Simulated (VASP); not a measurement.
# Si11NO24 (a cell with a defect) in VASP: further runs, part 2 of 2

VASP 6.6.1. Earlier steps stand in the parts before.

## (3) Electric field gradients, r2SCAN

The input, POSCAR:

```
Si11NO24
1.0
   -7.3745400000      4.2576926541      5.4084000000
    7.3745400000     -4.2576926541      5.4084000000
    2.4581800000      4.2576926541     -5.4084000000
N Si O
1 11 24
Direct
    0.3401982562      0.5856044695      0.2584588426
    0.8349482785      0.0815500279      0.2384075194
    0.8344682660      0.5778699451      0.7492941480
    0.3248585590      0.0796635030      0.7422359599
    0.4243947664      0.1396205863      0.2386758793
    0.8811274209      0.6751858992      0.2375852660
    0.9270397914      0.2023704858      0.7786595257
    0.3994258184      0.6416790752      0.6968222425
    0.2562458401      0.2343252858      0.4922012261
    0.7557195284      0.7812334641      0.5428749670
    0.7563493249      0.2794866282      0.0297510044
    0.2622883507      0.7282424526     -0.0023171593
    0.5063987302      0.6106604359      0.3895847336
    0.0179816704      0.1022870901      0.2959105510
    0.0437103027      0.6300147421      0.8836331364
    0.5129615181      0.1075156183      0.8007718816
    0.2868088210      0.6112177215      0.4107862561
    0.8534382161      0.1371706614      0.4948920852
    0.7878548115      0.6009761527      0.9420383716
    0.3120866448      0.0962054763      0.9627769191
    0.3818366381      0.4582855454      0.6062932104
    0.8641088429      1.0127111197      0.7520267990
    0.8354623696      0.4970389359      0.2305506801
    0.4239192035      0.9654778496      0.1835163167
    0.2951220677      0.1258295300      0.3196497669
    0.7744113602      0.7383741946      0.3204231396
    0.8426587656      0.2845516024      0.8802795305
    0.2544134009      0.6190418305      0.7545114433
    0.6556288147      0.3481128873      0.4630387530
    0.1205003532      0.8583683966      0.4469480185
    0.1878986357      0.3935523174      0.9999943441
    0.6257648151      0.8540858570      0.9512823093
    0.8453565160      0.7269350765      0.7034635917
    0.3396562254      0.2492472125      0.7481580374
    0.3908656818      0.7297809377      0.2454399491
    0.8440913935      0.2357269859      0.2113807540
```

The input, INCAR.step1:

```
ALGO = Normal
EDIFF = 1E-4
ENCUT = 520
GGA = PE
ISMEAR = -1
LASPH = True
LCHARG = False
LREAL = Auto
LUSENCCL = False
LWAVE = True
NBANDS = 120
NELECT = 192.0
NELM = 100
PREC = Accurate
SIGMA = 0.01
```

The input, INCAR.step2:

```
ALGO = Normal
EDIFF = 1E-8
ENCUT = 520
ISIF = 2
ISMEAR = -1
ISTART = 1
LASPH = True
LCHARG = False
LEFG = True
LMIXTAU = True
LREAL = Auto
LUSENCCL = False
LWAVE = False
METAGGA = R2SCAN
NBANDS = 120
NELECT = 192.0
NELM = 100
PREC = Accurate
SIGMA = 0.01
```

The input, KPOINTS:

```
k-points
0
Gamma
  3 3 4
```

Potentials or basis: VASP PAW PBE potentials, release 64 (N, Si, O).

Launch:

```bash
cat potpaw_PBE.64/N/POTCAR potpaw_PBE.64/Si/POTCAR potpaw_PBE.64/O/POTCAR > POTCAR
cp INCAR.step1 INCAR
mpirun -np 1 vasp_std > vasp.out
cp INCAR.step2 INCAR
mpirun -np 1 vasp_std > vasp.out
```

OUTCAR:

```text
EDIFF = 1E-8
   ENCUT = 520
   ISIF = 2
   ISMEAR = -1
   ISTART = 1
   LASPH = True
   LREAL = Auto
   METAGGA = R2SCAN
   NELECT = 192.0
   NELM = 100
   PREC = Accurate

 ion  position               nearest neighbor table
   1  0.340  0.586  0.258-  35 1.38  31 1.39  17 1.40  13 1.40
   2  0.835  0.082  0.238-  36 1.61  14 1.62  18 1.63  32 1.63  11 3.12   9 3.13
   3  0.834  0.578  0.749-  29 1.61  19 1.62  33 1.64  15 1.64   6 3.07   5 3.11
   4  0.325  0.080  0.742-  20 1.62  30 1.62  34 1.63  16 1.63   9 2.90  11 3.06   5 3.06   6 3.12

   5  0.424  0.140  0.239-  25 1.61  20 1.61  29 1.62  24 1.64  12 3.02   4 3.06   9 3.11   3 3.11
[... 33 lines left out ...]
  35  0.391  0.730  0.245-   1 1.38  12 1.75
  36  0.844  0.236  0.211-   2 1.61  11 1.61

  LATTYP: Found a face centered orthorhombic cell.
 ALAT       =     9.8327199999
 B/A-ratio  =     1.1000821746
 C/A-ratio  =     1.7320508076

  Lattice vectors:

 A1 = (  -7.3745400000,   4.2576926541,  -5.4084000000)
 A2 = (  -4.9163600000,   8.5153853082,   0.0000000000)
 A3 = (   2.4581800000,   4.2576926541,  -5.4084000000)

Analysis of symmetry for initial positions (statically):
=====================================================================
 Subroutine PRICEL returns:
 Original cell was already a primitive cell.

 Routine SETGRP: Setting up the symmetry group for a
 face centered orthorhombic supercell.

 Subroutine GETGRP returns: Found  1 space group operations
 (whereof  1 operations were pure point group operations)
 out of a pool of  8 trial point group operations.

The static configuration has the point symmetry C_1 .

Analysis of symmetry for dynamics (positions and initial velocities):
=====================================================================
 Subroutine PRICEL returns:
[... 2371 lines left out ...]
  volume of cell :      452.84
      direct lattice vectors                 reciprocal lattice vectors
    -7.374540000  4.257692654  5.408400000     0.000000000  0.117434498  0.092448783
     7.374540000 -4.257692654  5.408400000     0.101701259  0.058717249  0.092448783
     2.458180000  4.257692654 -5.408400000     0.101701259  0.176151747  0.000000000

 POSITION                                       TOTAL-FORCE (eV/Angst)
 -----------------------------------------------------------------------------------
      2.44510      0.05557      3.60926        -0.022246      0.023723     -0.004505
     -4.96992      4.22280      3.66739         0.029001      0.008205     -0.004356
     -0.05039      4.28278      3.58601        -0.007093     -0.019850     -0.000516
      0.01635      4.20418     -1.82649         0.006897     -0.029164     -0.051726
     -1.51337      2.22869      1.75957        -0.037225      0.010866     -0.000132
     -0.93470      1.88840      7.13221        -0.010806     -0.064202      0.014312
[... 28 lines left out ...]
      3.10268     -0.39799      4.73347        -0.061995     -0.198801     -0.023087
     -3.96680      3.49022      4.69686        -0.157069     -0.186536     -0.057614
 -----------------------------------------------------------------------------------
    total drift:                                0.006696      0.006441     -0.001691

  FREE ENERGIE OF THE ION-ELECTRON SYSTEM (eV)
  ---------------------------------------------------
  free  energy   TOTEN  =      -347.2278194636 eV

  energy  without entropy=     -347.2278194636  energy(sigma->0) =     -347.22781946

 Electric field gradients (V/A^2)
---------------------------------------------------------------------
 ion       V_xx      V_yy      V_zz      V_xy      V_xz      V_yz
---------------------------------------------------------------------
   1       7.796    -3.496    -4.300     0.128     3.180     1.547
   2       2.532    -8.008     5.476     9.424    -0.312     1.639
   3      -0.967     1.227    -0.261    -8.272     0.251     2.494
   4       8.352    -3.399    -4.952     2.940    -1.217     1.822
   5       5.683    -0.491    -5.193    -4.148     2.885     0.059
   6       4.168     1.794    -5.962    -5.587    -2.116     1.056
[... 28 lines left out ...]
  35     -81.979   -36.833   118.812   -68.841   168.436  -114.098
  36     -13.697    17.179    -3.482   -43.410    40.705   -51.415
---------------------------------------------------------------------

 Electric field gradients after diagonalization (V/A^2)
 (convention: |V_zz| > |V_xx| > |V_yy|)
----------------------------------------------------------------------
 ion       V_xx      V_yy      V_zz     asymmetry (V_yy - V_xx)/ V_zz
----------------------------------------------------------------------
   1      -5.967    -2.635     8.602       0.387
   2       8.181     5.484   -13.665       0.197
   3      -8.624    -0.181     8.805       0.959
   4      -6.643    -2.446     9.089       0.462
   5      -6.166    -2.091     8.257       0.493
   6      -6.387    -2.661     9.048       0.412
[... 28 lines left out ...]
  35    -177.797   -94.175   271.972       0.307
  36     -49.794   -42.724    92.518       0.076
----------------------------------------------------------------------

           NMR quadrupolar parameters

 Cq : quadrupolar parameter    Cq=e*Q*V_zz/h
 eta: asymmetry parameters     (V_yy - V_xx)/ V_zz
 Q  : nuclear electric quadrupole moment in mb (millibarn)
----------------------------------------------------------------------
 ion       Cq(MHz)       eta       Q (mb)
----------------------------------------------------------------------
   1       0.021       0.387       1.000
   2      -0.033       0.197       1.000
   3       0.021       0.959       1.000
   4       0.022       0.462       1.000
   5       0.020       0.493       1.000
   6       0.022       0.412       1.000
[... 28 lines left out ...]
  35       0.658       0.307       1.000
  36       0.224       0.076       1.000
----------------------------------------------------------------------
```

It took 13 min on 1 × NVIDIA H100 80GB with 1 thread of AMD EPYC 7R13 (Zen 3), shared host; peak memory 2.1 GiB.

Results:

```
Free energy                             : -347.2278 eV
Largest force                           : 0.410 eV/Å
Largest electric field gradient by atom : N +8.6; Si -13.7, +8.8, +9.1, +8.3, +9.0, +44.0, +35.6, +11.6, +44.1, +14.1, +43.6; O +278.7, +93.0, +103.3, +87.6, +275.8, +102.2, +89.7, +82.2, +91.7, +99.8, +86.3, +86.5, +88.9, +92.4, +95.4, +91.8, +89.8, +277.7, +102.7, +100.4, +77.5, +272.0, +92.5 (each value once) V/Å²
```

Forces in eV/Å, atoms in the order of the input:
```
N   -0.022  0.024 -0.005
Si   0.029  0.008 -0.004
Si  -0.007 -0.020 -0.001
Si   0.007 -0.029 -0.052
Si  -0.037  0.011  0.000
Si  -0.011 -0.064  0.014
Si   0.000 -0.113 -0.001
Si  -0.022  0.027 -0.048
Si  -0.022 -0.007  0.047
Si   0.012  0.113  0.000
Si   0.007  0.078  0.018
Si   0.006  0.005  0.029
O    0.099  0.010  0.206
O    0.204  0.133  0.050
O    0.054 -0.014  0.130
O    0.312  0.095  0.029
O   -0.141  0.253 -0.011
O   -0.094  0.105  0.053
O   -0.131  0.231  0.102
O   -0.192  0.182  0.144
O    0.121 -0.149 -0.177
O   -0.099 -0.229  0.117
O   -0.112 -0.239  0.162
O    0.066 -0.282 -0.145
O    0.115  0.105  0.167
O   -0.075  0.291 -0.111
O   -0.147  0.168 -0.168
O    0.068  0.258  0.143
O    0.198 -0.044 -0.150
O    0.235  0.001 -0.102
O    0.161 -0.109 -0.161
O    0.078 -0.059 -0.067
O   -0.077 -0.163 -0.107
O   -0.362 -0.192 -0.020
O   -0.062 -0.199 -0.023
O   -0.157 -0.187 -0.058
```

Electric field gradients, principal values (V/Å²):
```tsv
atom	least	middle	greatest (by size)
1 N	-2.635	-5.967	8.602
2 Si	5.484	8.181	-13.665
3 Si	-0.181	-8.624	8.805
4 Si	-2.446	-6.643	9.089
5 Si	-2.091	-6.166	8.257
6 Si	-2.661	-6.387	9.048
7 Si	-5.589	-38.428	44.017
8 Si	-3.577	-32.041	35.618
9 Si	-3.260	-8.358	11.618
10 Si	-18.803	-25.321	44.124
11 Si	-2.204	-11.882	14.086
12 Si	-18.041	-25.557	43.598
13 O	-103.199	-175.474	278.674
14 O	-37.655	-55.383	93.039
15 O	-42.810	-60.474	103.284
16 O	-34.815	-52.775	87.591
17 O	-92.342	-183.451	275.793
18 O	-45.952	-56.230	102.182
19 O	-36.673	-52.981	89.654
20 O	-29.918	-52.272	82.190
21 O	-41.037	-50.659	91.696
22 O	-45.849	-53.975	99.824
23 O	-28.857	-57.408	86.264
24 O	-29.722	-56.791	86.512
25 O	-34.329	-54.599	88.928
26 O	-33.192	-59.243	92.435
27 O	-38.376	-54.631	93.007
28 O	-42.209	-53.157	95.366
29 O	-36.532	-55.219	91.751
30 O	-36.533	-53.312	89.844
31 O	-106.579	-171.169	277.747
32 O	-45.967	-56.696	102.663
33 O	-39.439	-60.961	100.400
34 O	-20.001	-57.480	77.481
35 O	-94.175	-177.797	271.972
36 O	-42.724	-49.794	92.518
```

Caveat: the cell carries a net charge on a neutralising background, which shifts energy and pressure; without QUAD_EFG the Cq values of the log hold for a quadrupole moment of 1 mb, not for the nuclei; the PAW data sets were made with another functional, which shifts forces and pressure a little.
